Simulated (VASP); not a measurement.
# Ir (Fm-3m) in VASP: further runs

Runs on Ir. Level: PBEsol. Tasks: elastic constants.

Program: VASP 6.6.1. These are calculated values, not measurements. Logs are shortened: lines on timing, memory, paths and dates and some standing lists are left out, and cuts for length are marked.

## (1) The cell of the first run

Symmetry: Fm-3m, No. 225, cubic system. Conventional cell: a = 3.800 Å, b = 3.800 Å, c = 3.800 Å, α = 90.00°, β = 90.00°, γ = 90.00°. Ir (site symmetry m-3m) has 12 Ir at 2.69 Å within 3.5 Å.

## (2) Elastic constants, PBEsol

INCAR reads:

```
SYSTEM = Ir
PREC = Accurate
ENCUT = 600
EDIFF = 1E-8
ISMEAR = -1
SIGMA = 0.05
LREAL = .False.
LASPH = .True.
NELM = 80
ALGO = Normal
ISIF = 3
LWAVE = .False.
LCHARG = .True.
GGA = PS
IBRION = 6
NFREE = 2
POTIM = 0.015
NSW = 1
```

KPOINTS reads:

```
regular mesh
0
Gamma
  24 24 24
  0 0 0
```

POSCAR reads:

```
Ir
1.0
    0.0000000000      1.8997604892      1.8997604892
    1.8997604892      0.0000000000      1.8997604892
    1.8997604892      1.8997604892      0.0000000000
Ir
1
Direct
    0.0000000000      0.0000000000      0.0000000000
```

Potentials or basis: VASP PAW PBE potentials, release 64 (Ir).

The run is started by

```bash
$ cat potpaw_PBE.64/Ir/POTCAR > POTCAR
$ mpirun -np 1 vasp_std > vasp.out
```

OUTCAR:

```text
SYSTEM = Ir
   PREC = Accurate
   ENCUT = 600
   EDIFF = 1E-8
   ISMEAR = -1
   LREAL = .False.
   LASPH = .True.
   NELM = 80
   ISIF = 3
   GGA = PS
   IBRION = 6
   NFREE = 2
   POTIM = 0.015
   NSW = 1

 ion  position               nearest neighbor table
   1  0.000  0.000  0.000-

  LATTYP: Found a face centered cubic cell.
 ALAT       =     3.7995209784

  Lattice vectors:

 A1 = (   0.0000000000,   1.8997604892,   1.8997604892)
 A2 = (   1.8997604892,   0.0000000000,   1.8997604892)
 A3 = (   1.8997604892,   1.8997604892,   0.0000000000)

Analysis of symmetry for initial positions (statically):
=====================================================================
 Subroutine PRICEL returns:
 Original cell was already a primitive cell.

 Routine SETGRP: Setting up the symmetry group for a
 face centered cubic supercell.

 Subroutine GETGRP returns: Found 48 space group operations
 (whereof 48 operations were pure point group operations)
 out of a pool of 48 trial point group operations.

The static configuration has the point symmetry O_h .

Analysis of symmetry for dynamics (positions and initial velocities):
=====================================================================
 Subroutine PRICEL returns:
 Original cell was already a primitive cell.

 Routine SETGRP: Setting up the symmetry group for a
 face centered cubic supercell.

 Subroutine GETGRP returns: Found 48 space group operations
 (whereof 48 operations were pure point group operations)
 out of a pool of 48 trial point group operations.

The dynamic configuration has the point symmetry O_h .

 Subroutine INISYM returns: Found 48 space group operations
 (whereof 48 operations are pure point group operations),
 and found     1 'primitive' translations

----------------------------------------------------------------------------------------

                                     Primitive cell

  volume of cell :      13.7128

  direct lattice vectors                    reciprocal lattice vectors
     0.000000000  1.899760489  1.899760489    -0.263191072  0.263191072  0.263191072
     1.899760489  0.000000000  1.899760489     0.263191072 -0.263191072  0.263191072
     1.899760489  1.899760489  0.000000000     0.263191072  0.263191072 -0.263191072

  length of vectors
     2.686667049  2.686667049  2.686667049     0.455860309  0.455860309  0.455860309

  position of ions in fractional coordinates (direct lattice)
     0.000000000  0.000000000  0.000000000

  ion indices of the primitive-cell ions
   primitive index   ion index
                 1           1

----------------------------------------------------------------------------------------

 KPOINTS: regular mesh

Automatic generation of k-mesh.
 Grid dimensions read from file:
 generate k-points for:   24   24   24

 Generating k-lattice:

  Cartesian coordinates                     Fractional coordinates (reciprocal lattice)
    -0.010966295  0.010966295  0.010966295     0.041666667  0.000000000  0.000000000
     0.010966295 -0.010966295  0.010966295     0.000000000  0.041666667  0.000000000
     0.010966295  0.010966295 -0.010966295     0.000000000  0.000000000  0.041666667

  Length of vectors
     0.018994180  0.018994180  0.018994180

  Shift w.r.t. Gamma in fractional coordinates (k-lattice)
     0.000000000  0.000000000  0.000000000

 Subroutine IBZKPT returns following result:
 ===========================================

 Found    413 irreducible k-points:

 Following reciprocal coordinates:
            Coordinates               Weight
  0.000000  0.000000  0.000000      1.000000
  0.041667  0.000000  0.000000      8.000000
  0.083333  0.000000  0.000000      8.000000
  0.125000  0.000000  0.000000      8.000000
  0.166667  0.000000  0.000000      8.000000
  0.208333  0.000000  0.000000      8.000000
[... 16 lines left out ...]
  0.416667  0.041667  0.000000     24.000000
  0.458333  0.041667  0.000000     24.000000
 [... further k-points ...]
   k-points           NKPTS =    413   k-points in BZ     NKDIM =    413   number of bands    NBANDS=      8
   number of dos      NEDOS =    301   number of ions     NIONS =      1
   total plane-waves  NPLWV =  13824
[... 17 lines left out ...]
   EDIFFG = 0.1E-06   stopping-criterion for IOM
   NSW    =     49    number of steps for IOM
   IBRION =      6    ionic relax: 0-MD 1-quasi-New 2-CG
   NFREE  =      2    steps in history (QN), initial steepest desc. (CG)
   ISIF   =      3    stress and relaxation
   ISYM   =      2    0-nonsym 1-usesym 2-fastsym
   POTIM  = 0.0150    time-step for ionic-motion
   TEBEG  =    0.0;   TEEND  =   0.0 temperature during run
   PSTRESS=    0.0 pullay stress
   NELECT =       9.0000    total number of electrons
   NUPDOWN=      -1.0000    fix difference up-down
   EMIN   =  10.00;   EMAX   =-10.00  energy-range for DOS
   EFERMI =   0.00;   METHOD = LEGACY
   ISMEAR =    -1;   SIGMA  =   0.05  broadening in eV -4-tet -1-fermi 0-gaus
   EFERMI_NEDOS =   21; number of points for ismear=-14 and -15
   IALGO  =     38    algorithm
   IMIX   =      4    mixing-type and parameters
     AMIX     =   0.40;   BMIX     =  1.00
     AMIX_MAG =   1.60;   BMIX_MAG =  1.00
  volume/ion in A,a.u.               =      13.71        92.54
  Fermi-wavevector in a.u.,A,eV,Ry     =   1.422701  2.688514 27.539236  2.024077
  Thomas-Fermi vector in A             =   2.543376
   LORBIT       =      0    0 simple, 1 ext, 2 COOP (PROOUT), +10 PAW based schemes
   GGA     = PS    functional components
   LHFCALC =     F    Hartree Fock is set to
   AEXX    =    0.0000 exact exchange contribution
   IVDW    =     0    specifies the selected vdW correction
   LEPSILON=     F    determine dielectric tensor
   LRPA    =     F    only Hartree local field effects (RPA)
 finite differences with symmetry
 non-spin polarized calculation
  energy-cutoff  :      600.00
  volume of cell :       13.71
 maximum number of plane-waves:       471
 NGX is ok and might be reduce to    24
   NGX = 11   NGY = 11   NGZ = 11

--------------------------------------- Ionic step        1  -------------------------------------------

 number of electron       9.0000000 magnetization

 Free energy of the ion-electron system (eV)
  ---------------------------------------------------
  ext. energy  EPLUGINS =         0.00000000
  ---------------------------------------------------
  free energy    TOTEN  =        -9.80997875 eV

  energy without entropy =       -9.80268855  energy(sigma->0) =       -9.80633365

------------------------ aborting loop because EDIFF is reached ----------------------------------------

  FORCE on cell =-STRESS in cart. coord.  units (eV):
  Direction    XX          YY          ZZ          XY          YZ          ZX
  --------------------------------------------------------------------------------------
  -------------------------------------------------------------------------------------
  Total        0.9658919      0.9658919      0.9658919     -0.0000000     -0.0000000      0.0000000
  in kB      112.8528586    112.8528586    112.8528586     -0.0000000     -0.0000000      0.0000000
  external PRESSURE =     112.8528586 kB  Pullay stress =       0.0000000 kB
[... 86 lines left out ...]
  FREE ENERGIE OF THE ION-ELECTRON SYSTEM (eV)
  ---------------------------------------------------
  free  energy   TOTEN  =        -9.7883386109 eV

  energy  without entropy=       -9.7812507214  energy(sigma->0) =       -9.78479467

[... ionic steps 4 to 12 ...]

--------------------------------------- Ionic step       13  -------------------------------------------

 number of electron       9.0000000 magnetization

------------------------ aborting loop because EDIFF is reached ----------------------------------------
[... 65 lines left out ...]
--------------------------------------- Ionic step       15  -------------------------------------------

 number of electron       9.0000000 magnetization

 Free energy of the ion-electron system (eV)
  ---------------------------------------------------
  ext. energy  EPLUGINS =         0.00000000
  ---------------------------------------------------
  free energy    TOTEN  =        -9.80997881 eV

  energy without entropy =       -9.80268868  energy(sigma->0) =       -9.80633374

 E-fermi :  10.8022     XC(G=0): -14.2850

 val. band max:       10.8004277742   @ k =   0.4167   0.0833   0.0417
 cond. band min:      10.8086151679   @ k =  -0.3750   0.1250   0.0000
 fundamental gap:      0.0081873938
 Fermi energy:        10.8022400435

 k-point     1 :       0.0000    0.0000    0.0000
  band No.  band energies     occupation
      1      -0.7351      2.00000
      2       6.7044      2.00000
      3       6.7044      2.00000
      4       6.7044      2.00000
      5       9.5578      2.00000
      6       9.5578      2.00000
      7      25.0494      0.00000
      8      30.8116      0.00000
[... 243 lines left out ...]
 k-point    24 :       0.4583    0.0417    0.0000
  band No.  band energies     occupation
      1       2.3925      2.00000
      2       6.5643      2.00000
      3       6.7088      2.00000
      4       9.0958      2.00000
      5      11.7038      0.00000
      6      11.8073      0.00000
      7      18.9795      0.00000
      8      24.9146      0.00000

 [... further k-points ...]
[... 5 lines left out ...]
  --------------------------------------------------------------------------------------
  -------------------------------------------------------------------------------------
  Total        0.9680311      0.9680311      0.9680311      0.0000000      0.0000000      0.0000000
  in kB      113.1028008    113.1028008    113.1028008      0.0000000      0.0000000      0.0000000
  external PRESSURE =     113.1028008 kB  Pullay stress =       0.0000000 kB
[... 16 lines left out ...]
  FREE ENERGIE OF THE ION-ELECTRON SYSTEM (eV)
  ---------------------------------------------------
  free  energy   TOTEN  =        -9.8099788110 eV

  energy  without entropy=       -9.8026886754  energy(sigma->0) =       -9.80633374

 INTERNAL STRAIN TENSORS FROM STRAINED CELLS
 ============================================

 INTERNAL STRAIN TENSOR FOR ION    1 for displacements in x,y,z  (eV/Angst):
          X           Y           Z          XY          YZ          ZX
  --------------------------------------------------------------------------------
  x     0.00000    -0.00000     0.00000    -0.00000     0.00000     0.00000
  y     0.00000     0.00000     0.00000     0.00000    -0.00000     0.00000
  z    -0.00000    -0.00000     0.00000     0.00000     0.00000    -0.00000

 INTERNAL STRAIN TENSORS FROM DISPLACED ATOMS
 ============================================

 INTERNAL STRAIN TENSOR FOR ION    1 for displacements in x,y,z  (eV/Angst):
          X           Y           Z          XY          YZ          ZX
  --------------------------------------------------------------------------------
  x     0.00000     0.00000     0.00000     0.00000     0.00000     0.00000
  y     0.00000     0.00000     0.00000     0.00000     0.00000     0.00000
  z     0.00000     0.00000     0.00000     0.00000     0.00000     0.00000

 Eigenvectors and eigenvalues of the dynamical matrix
 ----------------------------------------------------

   1 f/i=    0.000000 THz     0.000000 2PiTHz    0.000000 cm-1     0.000000 meV
             X         Y         Z           dx          dy          dz
      0.000000  0.000000  0.000000     0.707107   -0.707107    0.000000

   2 f/i=    0.000000 THz     0.000000 2PiTHz    0.000000 cm-1     0.000000 meV
             X         Y         Z           dx          dy          dz
      0.000000  0.000000  0.000000    -0.707107   -0.707107    0.000000

   3 f/i=    0.000000 THz     0.000000 2PiTHz    0.000000 cm-1     0.000000 meV
             X         Y         Z           dx          dy          dz
      0.000000  0.000000  0.000000     0.000000    0.000000    1.000000

--------------------------------------------------------------------------------------------------------

 ELASTIC MODULI CONTR FROM IONIC RELAXATION (kBar)
 Direction    XX          YY          ZZ          XY          YZ          ZX
 --------------------------------------------------------------------------------
 XX           0.0000      0.0000      0.0000      0.0000      0.0000      0.0000
 YY           0.0000      0.0000      0.0000      0.0000      0.0000      0.0000
 ZZ           0.0000      0.0000      0.0000      0.0000      0.0000      0.0000
 XY           0.0000      0.0000      0.0000      0.0000      0.0000      0.0000
 YZ           0.0000      0.0000      0.0000      0.0000      0.0000      0.0000
 ZX           0.0000      0.0000      0.0000      0.0000      0.0000      0.0000
 --------------------------------------------------------------------------------

 TOTAL ELASTIC MODULI (kBar)
 Direction    XX          YY          ZZ          XY          YZ          ZX
 --------------------------------------------------------------------------------
 XX        7104.9335   2964.2599   2964.2599      0.0000     -0.0000      0.0000
 YY        2964.2599   7104.9335   2964.2599     -0.0000     -0.0000      0.0000
 ZZ        2964.2599   2964.2599   7104.9335      0.0000     -0.0000     -0.0000
 XY           0.0000     -0.0000      0.0000   3093.4602      0.0000      0.0000
 YZ          -0.0000     -0.0000     -0.0000      0.0000   3093.4602      0.0000
 ZX           0.0000      0.0000     -0.0000      0.0000      0.0000   3093.4602
 --------------------------------------------------------------------------------
```

It took 27 min on 1 thread of Intel Xeon Platinum 8488C (Sapphire Rapids), shared host; peak memory 0.91 GiB.

What came out:

| Property | Result |
| --- | --- |
| Elastic constants C11, C12, C44 | 722, 308, 309 GPa |
| Voigt bulk modulus | 446 GPa |

Elastic tensor in Voigt notation (GPa, in the Cartesian axes of the cell as first typed):
```
722 308 308   0   0   0
308 722 308   0   0   0
308 308 722   0   0   0
  0   0   0 309   0   0
  0   0   0   0 309   0
  0   0   0   0   0 309
```

Clamped-ion elastic tensor (GPa):
```
722 308 308   0   0   0
308 722 308   0   0   0
308 308 722   0   0   0
  0   0   0 309   0   0
  0   0   0   0 309   0
  0   0   0   0   0 309
```

Note on the elastic constants: the cell is under a pressure of 11.3 GPa, the mean of the first three numbers on the first "in kB" line of OUTCAR. By the convention of its IBRION = 6 tables, VASP leaves the pressure out of the nine constants of the upper-left block (C11, C12, …, C33). The slopes of stress against strain, which give the moduli and decide stability, include it. So 11.3 GPa was added to those nine, and the others, such as C44, are unchanged. That makes C11 722 GPa in place of 710, and the Voigt bulk modulus 446 GPa in place of 434. The table in the OUTCAR excerpt is as VASP printed it.

Caveat: the cell is under stress, which shifts elastic constants; the PAW data sets were made with another functional, which shifts forces and pressure a little; spin-orbit coupling is left out, which moves the levels of the heavy elements.

## (3) Elastic constants, PBEsol

This run uses another cell than the first one, of 13.81 Å³/atom, 1.007 times its volume.

INCAR reads:

```
SYSTEM = Ir
PREC     = Accurate       ! precision mode
ENCUT    = 600            ! plane-wave cutoff, eV
EDIFF    = 1E-8           ! SCF threshold, eV
ISMEAR   = -1             ! smearing method
SIGMA    = 0.05           ! smearing width, eV
LREAL    = .FALSE.        ! projectors in reciprocal space
LASPH    = .TRUE.         ! aspherical terms in the spheres
NELM     = 100            ! most SCF steps
ALGO     = Normal         ! electronic algorithm
ISIF     = 3              ! what is computed and relaxed
LWAVE    = .FALSE.        ! write WAVECAR
LCHARG   = .FALSE.        ! write CHGCAR
GGA      = PS             ! functional
NBANDS   = 10             ! bands
IBRION   = 6              ! ionic algorithm
NFREE    = 2            
POTIM    = 0.015          ! step
NSW      = 1              ! ionic steps
```

KPOINTS reads:

```
Automatic mesh
0
G
  24 24 24
  0 0 0
```

POSCAR reads:

```
Ir
1.0
    0.0000000000      1.9041475581      1.9041475581
    1.9041475581      0.0000000000      1.9041475581
    1.9041475581      1.9041475581      0.0000000000
Ir
1
Direct
    0.0000000000      0.0000000000      0.0000000000
```

Potentials or basis: VASP PAW PBE potentials, release 64 (Ir).

The run is started by

```bash
$ cat potpaw_PBE.64/Ir/POTCAR > POTCAR
$ mpirun -np 1 vasp_std > vasp.out
```

Wall time 16 min (1 thread of Intel Xeon 6975P-C (Granite Rapids), shared host); peak memory 1.1 GiB.

It converged, with:

```yaml
Elastic_constants_C11_C12_C44: 702, 295, 301 GPa
Voigt_bulk_modulus: 431 GPa
```

Elastic tensor in Voigt notation (GPa, in the Cartesian axes of the cell as first typed):
```
702 295 295   0   0   0
295 702 295   0   0   0
295 295 702   0   0   0
  0   0   0 301   0   0
  0   0   0   0 301   0
  0   0   0   0   0 301
```

Clamped-ion elastic tensor (GPa):
```
702 295 295   0   0   0
295 702 295   0   0   0
295 295 702   0   0   0
  0   0   0 301   0   0
  0   0   0   0 301   0
  0   0   0   0   0 301
```

Note on the elastic constants: here the cell is under a pressure of 8.3 GPa, so 8.3 GPa was added to the nine constants of the upper-left block (C11, C12, …, C33). That makes C11 702 GPa in place of 693, and the Voigt bulk modulus 431 GPa in place of 423.

Caveat: the cell is under stress, which shifts elastic constants; the PAW data sets were made with another functional, which shifts forces and pressure a little; spin-orbit coupling is left out, which moves the levels of the heavy elements.

## (4) Elastic constants, PBEsol

This run uses another cell than the first one, of 14.01 Å³/atom, 1.022 times its volume.

INCAR reads:

```
PREC     = Accurate       # precision mode
ENCUT    = 600            # plane-wave cutoff, eV
EDIFF    = 1E-8           # SCF threshold, eV
ISMEAR   = -1             # smearing method
SIGMA    = 0.05           # smearing width, eV
LREAL    = False          # projectors in reciprocal space
LASPH    = True           # aspherical terms in the spheres
NELM     = 80             # most SCF steps
ALGO     = Normal         # electronic algorithm
ISIF     = 3              # what is computed and relaxed
LWAVE    = False          # write WAVECAR
LCHARG   = True           # write CHGCAR
GGA      = PS             # functional
IBRION   = 6              # ionic algorithm
NFREE    = 2            
POTIM    = 0.015          # step
NSW      = 1              # ionic steps
```

KPOINTS reads:

```
Automatic mesh
0
Gamma
  24 24 24
```

POSCAR reads:

```
Ir
1.0
    0.0000000000      1.9136038908      1.9136038908
    1.9136038908      0.0000000000      1.9136038908
    1.9136038908      1.9136038908      0.0000000000
Ir
1
Direct
    0.0000000000      0.0000000000      0.0000000000
```

The run is started by

```bash
$ cat potpaw_PBE.64/Ir/POTCAR > POTCAR
$ mpirun -np 1 vasp_std > vasp.out
```

It took 22 min on 1 thread of Intel Xeon Platinum 8488C (Sapphire Rapids), shared host; peak memory 0.93 GiB.

The run converged. Its results:

| Quantity | Value |
| --- | --- |
| Elastic constants C11, C12, C44 | 660, 270, 284 GPa |
| Voigt bulk modulus | 400 GPa |

Elastic tensor in Voigt notation (GPa, in the Cartesian axes of the cell as first typed):
```
660 270 270   0   0   0
270 660 270   0   0   0
270 270 660   0   0   0
  0   0   0 284   0   0
  0   0   0   0 284   0
  0   0   0   0   0 284
```

Clamped-ion elastic tensor (GPa):
```
660 270 270   0   0   0
270 660 270   0   0   0
270 270 660   0   0   0
  0   0   0 284   0   0
  0   0   0   0 284   0
  0   0   0   0   0 284
```

Note on the elastic constants: here the cell is under a pressure of 2.1 GPa, so 2.1 GPa was added to the nine constants of the upper-left block (C11, C12, …, C33). That makes C11 660 GPa in place of 658, and the Voigt bulk modulus 400 GPa in place of 398.

Caveat: the cell is under stress, which shifts elastic constants; the PAW data sets were made with another functional, which shifts forces and pressure a little; spin-orbit coupling is left out, which moves the levels of the heavy elements.
